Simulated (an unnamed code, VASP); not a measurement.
## Two plane-wave programs on LiGeH3

File INCAR:

```
  ALGO = Normal
  EDIFF = 1E-6
  EDIFFG = -0.01
  ENCUT = 600
  GGA = PE
  IBRION = 2
  ISIF = 3
  ISMEAR = 0
  LASPH = True
  LCHARG = False
  LREAL = False
  LWAVE = False
  NELM = 60
  NSW = 100
  PREC = Accurate
  SIGMA = 0.1
```

KPOINTS

```
k-points
0
Gamma
  12 12 12
```

File POSCAR:

```
LiGeH3
1.0
    3.4861245510      0.0000000000      0.0000000000
    0.0000000000      3.4861245510      0.0000000000
    0.0000000000      0.0000000000      3.4861245510
Li Ge H
1 1 3
Direct
    0.5000000000      0.5000000000      0.5000000000
    0.0000000000      0.0000000000      0.0000000000
    0.5000000000      0.5000000000      0.0000000000
    0.0000000000      0.5000000000      0.5000000000
    0.5000000000      0.0000000000      0.5000000000
```

Input for the unnamed code:

```yaml
crystal:
  lattice:
    - [3.486124551, 0.0, 0.0]
    - [0.0, 3.486124551, 0.0]
    - [0.0, 0.0, 3.486124551]
  atoms:
    - { symbol: Li, position: [0.5, 0.5, 0.5] }
    - { symbol: Ge, position: [0.0, 0.0, 0.0] }
    - { symbol: H, position: [0.5, 0.5, 0.0] }
    - { symbol: H, position: [0.0, 0.5, 0.5] }
    - { symbol: H, position: [0.5, 0.0, 0.5] }
basis:
  ecutwfc: 420
kpoints:
  mp_grid: { grid: [12, 12, 12] }
hamiltonian:
  xc: pbe
scf:
  occupations: { method: gaussian, width: 0.1 }
output:
  forces: true
  stress: true
  eigenvalues: true
  write_density: true
  write_potential: true
  elf: true
  volumetric_format: npy
relax:
  adjacent_minimum: "off"
  f_tol: 0.01
  max_steps: 80
  cell: { stress_tol: 0.05 }
```

Alike in both runs: task relaxation of cell and atoms; functional PBE; k mesh 12 × 12 × 12; occupations gaussian, width 0.1 eV; no spin polarisation.

|  | VASP | unnamed code |
| --- | --- | --- |
| version | VASP 6.6.1 | unnamed code |
| potentials or method | VASP PAW PBE potentials, release 64 (Li_sv, Ge_d, H) | scalar-relativistic, plane waves, PAW |
| plane-wave cutoff (eV) | 600 | 420 |
| valence electrons in the cell | 20 | 20 |

The unnamed code gave:

```
gap on the k mesh at the Fermi level, each at its own relaxed structure (eV)  : none
relaxed volume (Å³/atom)                                                      : 8.53
relaxed length of the cell vector where the two differ most in proportion (Å) : 3.494
```

Which values does VASP return?

gap on the k mesh at the Fermi level, each at its own relaxed structure (eV): none; relaxed volume (Å³/atom): 8.49; relaxed length of the cell vector where the two differ most in proportion (Å): 3.489.

A gap of «none» marks a metal or a gap that the smearing closes.

Noted on VASP's run: the cutoff is under 1.25 times that of the potentials, so the pressure is a little rough.

How long it took:

|  | unnamed code | VASP |
| --- | --- | --- |
| wall time | 11 s | not given |
| run on | 1 thread | 1 core |
| processor | Arm Neoverse V1 | Intel Xeon Platinum 8259CL (Skylake/Cascade Lake) |
| launch command | `dft run input.yaml --threads 1 --pin off --max-ram 2560MiB --backend cpu --events-out ev --progress --plain --runs-dir out` | `mpirun -np 1 vasp_std > vasp.out` |

Each time is that of a single run on a host shared with other jobs, which can slow it. The unnamed code's time covers its whole relaxation, of 3 steps. The unnamed code was a development build. These times show the scale of the cost.
